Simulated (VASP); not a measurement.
# Zr3MoS2 (an interface model) in VASP: single point with PBEsol+D4

Aim: the single point of Zr3MoS2 (an interface model) with PBEsol+D4.

Everything below comes from runs of VASP 6.6.1. Logs are shortened: lines on timing, memory, paths and dates and some standing lists are left out, and cuts for length are marked.

## (1) The cell of the first run

The cell holds layers of an interface, 6 atoms: a = 3.125 Å, b = 3.125 Å, c = 25.111 Å, α = 90.00°, β = 90.00°, γ = 120.00°.

## (2) Single point, PBEsol+D4

Contents of INCAR:

```
PREC = Accurate ; ENCUT = 400
EDIFF = 1E-6 ; ISMEAR = 1
SIGMA = 0.1 ; LREAL = False
LASPH = True ; NELM = 120
ALGO = Normal ; ISIF = 2
LWAVE = False ; LCHARG = False
LDIPOL = True ; IDIPOL = 3
DIPOL = 0.5 0.5 0.513 ; GGA = PS
IVDW = 13 ; NBANDS = 40
GGA_COMPAT = False ; NELMDL = -8
```

Contents of KPOINTS:

```
regular mesh
0
Gamma
  8 8 1
```

Contents of POSCAR:

```
Zr3MoS2
1.0
    3.1251708047      0.0000000000      0.0000000000
   -1.5625854024      2.7064773081      0.0000000000
    0.0000000000      0.0000000000     25.1112758847
Zr S Mo
3 2 1
Direct
    0.3333333333      0.6666666667      0.2787592328
    0.6666666667      0.3333333333      0.3768742167
    0.3333333333      0.6666666667      0.4803766711
    0.3333333333      0.6666666667      0.5845839499
    0.3333333333      0.6666666667      0.7102766071
    0.6666666667      0.3333333333      0.6482297250
```

Potentials or basis: VASP PAW PBE potentials, release 64 (Zr_sv, S, Mo_sv).

Command:

```sh
$ cat potpaw_PBE.64/Zr_sv/POTCAR potpaw_PBE.64/S/POTCAR potpaw_PBE.64/Mo_sv/POTCAR > POTCAR
$ mpirun -np 1 vasp_std > vasp.out
```

OUTCAR:

```text
PREC = Accurate
   ENCUT = 400
   EDIFF = 1E-6
   ISMEAR = 1
   LREAL = False
   LASPH = True
   NELM = 120
   ISIF = 2
   GGA = PS
   IVDW = 13
   NELMDL = -8

 ion  position               nearest neighbor table
   1  0.333  0.667  0.279-   2 3.05   2 3.05   2 3.05
   2  0.667  0.333  0.377-   1 3.05   1 3.05   1 3.05   3 3.16   3 3.16   3 3.16
   3  0.333  0.667  0.480-   4 2.62   2 3.16   2 3.16   2 3.16
   4  0.333  0.667  0.585-   6 2.41   6 2.41   6 2.41   3 2.62
   5  0.333  0.667  0.710-   6 2.38   6 2.38   6 2.38
   6  0.667  0.333  0.648-   5 2.38   5 2.38   5 2.38   4 2.41   4 2.41   4 2.41

  LATTYP: Found a hexagonal cell.
 ALAT       =     3.1251708047
 C/A-ratio  =     8.0351691008

  Lattice vectors:

 A1 = (   3.1251708047,   0.0000000000,   0.0000000000)
 A2 = (  -1.5625854024,   2.7064773081,   0.0000000000)
 A3 = (   0.0000000000,   0.0000000000,  25.1112758847)

Analysis of symmetry for initial positions (statically):
=====================================================================
 Subroutine PRICEL returns:
 Original cell was already a primitive cell.

 Routine SETGRP: Setting up the symmetry group for a
 hexagonal supercell.

 Subroutine GETGRP returns: Found  6 space group operations
 (whereof  6 operations were pure point group operations)
 out of a pool of 24 trial point group operations.

The static configuration has the point symmetry C_3v.

Analysis of symmetry for dynamics (positions and initial velocities):
=====================================================================
 Subroutine PRICEL returns:
 Original cell was already a primitive cell.

 Routine SETGRP: Setting up the symmetry group for a
 hexagonal supercell.

 Subroutine GETGRP returns: Found  6 space group operations
 (whereof  6 operations were pure point group operations)
 out of a pool of 24 trial point group operations.

The dynamic configuration has the point symmetry C_3v.

 Subroutine INISYM returns: Found  6 space group operations
 (whereof  6 operations are pure point group operations),
 and found     1 'primitive' translations

----------------------------------------------------------------------------------------

                                     Primitive cell

  volume of cell :     212.3963

  direct lattice vectors                    reciprocal lattice vectors
     3.125170805  0.000000000  0.000000000     0.319982511  0.184741989  0.000000000
    -1.562585402  2.706477308  0.000000000     0.000000000  0.369483977  0.000000000
     0.000000000  0.000000000 25.111275885     0.000000000  0.000000000  0.039822748

  length of vectors
     3.125170805  3.125170805 25.111275885     0.369483977  0.369483977  0.039822748

  position of ions in fractional coordinates (direct lattice)
     0.333333333  0.666666667  0.278759233
     0.666666667  0.333333333  0.376874217
     0.333333333  0.666666667  0.480376671
     0.333333333  0.666666667  0.584583950
     0.333333333  0.666666667  0.710276607
     0.666666667  0.333333333  0.648229725

  ion indices of the primitive-cell ions
   primitive index   ion index
                 1           1
                 2           2
                 3           3
                 4           4
                 5           5
                 6           6

----------------------------------------------------------------------------------------

 KPOINTS: regular mesh

Automatic generation of k-mesh.
 Grid dimensions read from file:
 generate k-points for:    8    8    1

 Generating k-lattice:

  Cartesian coordinates                     Fractional coordinates (reciprocal lattice)
     0.039997814  0.023092749  0.000000000     0.125000000  0.000000000  0.000000000
     0.000000000  0.046185497  0.000000000     0.000000000  0.125000000  0.000000000
     0.000000000  0.000000000  0.039822748     0.000000000  0.000000000  1.000000000

  Length of vectors
     0.046185497  0.046185497  0.039822748

  Shift w.r.t. Gamma in fractional coordinates (k-lattice)
     0.000000000  0.000000000  0.000000000

 Subroutine IBZKPT returns following result:
 ===========================================

 Found     10 irreducible k-points:

 Following reciprocal coordinates:
            Coordinates               Weight
  0.000000  0.000000  0.000000      1.000000
  0.125000 -0.000000  0.000000      6.000000
  0.250000 -0.000000  0.000000      6.000000
  0.375000 -0.000000  0.000000      6.000000
  0.500000 -0.000000  0.000000      3.000000
  0.125000  0.125000  0.000000      6.000000
  0.250000  0.125000  0.000000     12.000000
  0.375000  0.125000  0.000000     12.000000
  0.250000  0.250000  0.000000      6.000000
  0.375000  0.250000  0.000000      6.000000
   k-points           NKPTS =     10   k-points in BZ     NKDIM =     10   number of bands    NBANDS=     40
   number of dos      NEDOS =    301   number of ions     NIONS =      6
   total plane-waves  NPLWV =  67200
   dimension x,y,z NGX =    20 NGY =   20 NGZ =  168
   dimension x,y,z NGXF=    40 NGYF=   40 NGZF=  336
   ions per type =               3   2   1
   NGX,Y,Z   is equivalent  to a cutoff of  10.64, 10.64, 11.12 a.u.
   NGXF,Y,Z  is equivalent  to a cutoff of  21.28, 21.28, 22.24 a.u.
 SYSTEM =  unknown system
   PREC   = accura    normal or accurate (medium, high low for compatibility)
   ISTART =      0    job   : 0-new  1-cont  2-samecut
   ICHARG =      2    charge: 1-file 2-atom 10-const
   ISPIN  =      1    spin polarized calculation?
   LNONCOLLINEAR =      F non collinear calculations
   LSORBIT =      F    spin-orbit coupling
   LASPH  =      T    aspherical Exc in radial PAW
   ENCUT  =  400.0 eV  29.40 Ry    5.42 a.u.   5.10  5.10 40.95*2*pi/ulx,y,z
   NELM   =    120;   NELMIN=  2; NELMDL= -8     # of ELM steps
   EDIFF  = 0.1E-05   stopping-criterion for ELM
   LREAL  =      F    real-space projection
[... 7 lines left out ...]
   TEBEG  =    0.0;   TEEND  =   0.0 temperature during run
   PSTRESS=    0.0 pullay stress
   NELECT =      62.0000    total number of electrons
   NUPDOWN=      -1.0000    fix difference up-down
   EMIN   =  10.00;   EMAX   =-10.00  energy-range for DOS
   EFERMI =   0.00;   METHOD = LEGACY
   ISMEAR =     1;   SIGMA  =   0.10  broadening in eV -4-tet -1-fermi 0-gaus
   EFERMI_NEDOS =   21; number of points for ismear=-14 and -15
   IALGO  =     38    algorithm
   IMIX   =      4    mixing-type and parameters
     AMIX     =   0.40;   BMIX     =  1.00
     AMIX_MAG =   1.60;   BMIX_MAG =  1.00
  volume/ion in A,a.u.               =      35.40       238.89
  Fermi-wavevector in a.u.,A,eV,Ry     =   1.085983  2.052211 16.046159  1.179359
  Thomas-Fermi vector in A             =   2.222109
   LORBIT       =      0    0 simple, 1 ext, 2 COOP (PROOUT), +10 PAW based schemes
   GGA     = PS    functional components
   LHFCALC =     F    Hartree Fock is set to
   AEXX    =    0.0000 exact exchange contribution
   IVDW    =    13    specifies the selected vdW correction
   LEPSILON=     F    determine dielectric tensor
   LRPA    =     F    only Hartree local field effects (RPA)
 non-spin polarized calculation
 Methfessel and Paxton  Order N= 1 SIGMA  =   0.10
  energy-cutoff  :      400.00
  volume of cell :      212.40
 maximum number of plane-waves:      3883
   NGX = 11   NGY = 11   NGZ = 81

 dipolmoment           0.000000      0.000000     -0.021935 electrons x Angstroem

 number of electron      62.0000003 magnetization

 dipolmoment           0.000000      0.000000      0.017439 electrons x Angstroem

 Free energy of the ion-electron system (eV)
  ---------------------------------------------------
  ext. energy  EPLUGINS =         0.00000000
  ---------------------------------------------------
  free energy    TOTEN  =       -49.54138234 eV

  energy without entropy =      -49.53585644  energy(sigma->0) =      -49.53954037

 E-fermi :   2.9786     XC(G=0):  -6.8343

 val. band max:        2.9713936819   @ k =   0.5000  -0.0000   0.0000
 cond. band min:       2.9929497980   @ k =   0.2500  -0.0000   0.0000
 fundamental gap:      0.0215561161
 Fermi energy:         2.9786235556

 k-point     1 :       0.0000    0.0000    0.0000
  band No.  band energies     occupation
      1     -58.8491      2.00000
      2     -45.6248      2.00000
      3     -45.5476      2.00000
      4     -45.2016      2.00000
      5     -33.0659      2.00000
      6     -32.8034      2.00000
[... 32 lines left out ...]
     39       4.5505     -0.00000
     40       4.8868     -0.00000

 k-point     2 :       0.1250   -0.0000    0.0000
  band No.  band energies     occupation
      1     -58.8420      2.00000
      2     -45.6051      2.00000
      3     -45.5288      2.00000
      4     -45.1848      2.00000
      5     -33.0524      2.00000
      6     -32.8717      2.00000
[... 32 lines left out ...]
     39       4.5170     -0.00000
     40       4.9153     -0.00000

 k-point     3 :       0.2500   -0.0000    0.0000
  band No.  band energies     occupation
      1     -58.8248      2.00000
      2     -45.5573      2.00000
      3     -45.4830      2.00000
      4     -45.1438      2.00000
      5     -33.0344      2.00000
      6     -33.0193      2.00000
[... 32 lines left out ...]
     39       5.3337      0.00000
     40       5.3853      0.00000

 k-point     4 :       0.3750   -0.0000    0.0000
  band No.  band energies     occupation
      1     -58.8076      2.00000
      2     -45.5089      2.00000
      3     -45.4365      2.00000
      4     -45.1026      2.00000
      5     -33.1929      2.00000
      6     -32.9861      2.00000
[... 32 lines left out ...]
     39       5.5927      0.00000
     40       6.2364      0.00000
[... 170 lines left out ...]
     39       5.6953      0.00000
     40       6.1495      0.00000

 k-point     9 :       0.2500    0.2500    0.0000
  band No.  band energies     occupation
      1     -58.8005      2.00000
      2     -45.4888      2.00000
      3     -45.4171      2.00000
      4     -45.0854      2.00000
      5     -33.1741      2.00000
      6     -32.9953      2.00000
[... 32 lines left out ...]
     39       5.2582      0.00000
     40       6.0746      0.00000

 k-point    10 :       0.3750    0.2500    0.0000
  band No.  band energies     occupation
      1     -58.7954      2.00000
      2     -45.4746      2.00000
      3     -45.4034      2.00000
      4     -45.0732      2.00000
      5     -33.1793      2.00000
      6     -33.0478      2.00000
[... 32 lines left out ...]
     39       5.4218      0.00000
     40       6.4898      0.00000

------------------------ aborting loop because EDIFF is reached ----------------------------------------

 vacuum level on the upper side and lower side of the slab       (xc-potential included)        -0.137        -0.536

  DFT-D4 for vdW energy calculation

  Edisp (eV):   -0.96077

  FORCE on cell =-STRESS in cart. coord.  units (eV):
  Direction    XX          YY          ZZ          XY          YZ          ZX
  --------------------------------------------------------------------------------------
  -------------------------------------------------------------------------------------
  Total      -0.62250    -0.62250    -0.14890     0.00000     0.00000     0.00000
  in kB      -4.69572    -4.69572    -1.12323     0.00000     0.00000     0.00000
  external pressure =       -3.50 kB  Pullay stress =        0.00 kB

 VOLUME and BASIS-vectors are now :
 -----------------------------------------------------------------------------
  energy-cutoff  :      400.00
  volume of cell :      212.40
      direct lattice vectors                 reciprocal lattice vectors
     3.125170805  0.000000000  0.000000000     0.319982511  0.184741989  0.000000000
    -1.562585402  2.706477308  0.000000000     0.000000000  0.369483977  0.000000000
     0.000000000  0.000000000 25.111275885     0.000000000  0.000000000  0.039822748

 POSITION                                       TOTAL-FORCE (eV/Angst)
 -----------------------------------------------------------------------------------
     -0.00000      1.80432      7.00000         0.000000     -0.000000     -0.001261
      1.56259      0.90216      9.46379         0.000000     -0.000000      0.000658
     -0.00000      1.80432     12.06287         0.000000     -0.000000     -0.017399
     -0.00000      1.80432     14.67965        -0.000000     -0.000000     -0.002635
     -0.00000      1.80432     17.83595         0.000000     -0.000000      0.015164
      1.56259      0.90216     16.27788        -0.000000      0.000000      0.005474
 -----------------------------------------------------------------------------------
    total drift:                               -0.000001     -0.000000      0.000311

  FREE ENERGIE OF THE ION-ELECTRON SYSTEM (eV)
  ---------------------------------------------------
  free  energy   TOTEN  =       -50.5021560372 eV

  energy  without entropy=      -50.4966301372  energy(sigma->0) =      -50.50031407

 vacuum level on the upper side and lower side of the slab         7.478         7.067
```

Run time: 2.8 min. Hardware: 1 thread of Intel Xeon 8481C, shared host; peak memory 0.27 GiB.

Results:

| Item | Value |
| --- | --- |
| Free energy | -50.5022 eV |
| Largest force | 0.017 eV/Å |
| Band gap on the k mesh | zero (bands 31 and 32 overlap by 1.18 eV) |
| Dispersion energy per atom | -0.160 eV |

Forces in eV/Å, atoms in the order of the input:
```
Zr   0.000  0.000 -0.001
Zr   0.000  0.000  0.001
Zr   0.000  0.000 -0.017
S    0.000  0.000 -0.003
S    0.000  0.000  0.015
Mo   0.000  0.000  0.005
```

Caveat: the PAW data sets were made with another functional, which shifts forces and pressure a little.

The gap in the log of VASP goes by the Fermi energy; the results here count the filled bands.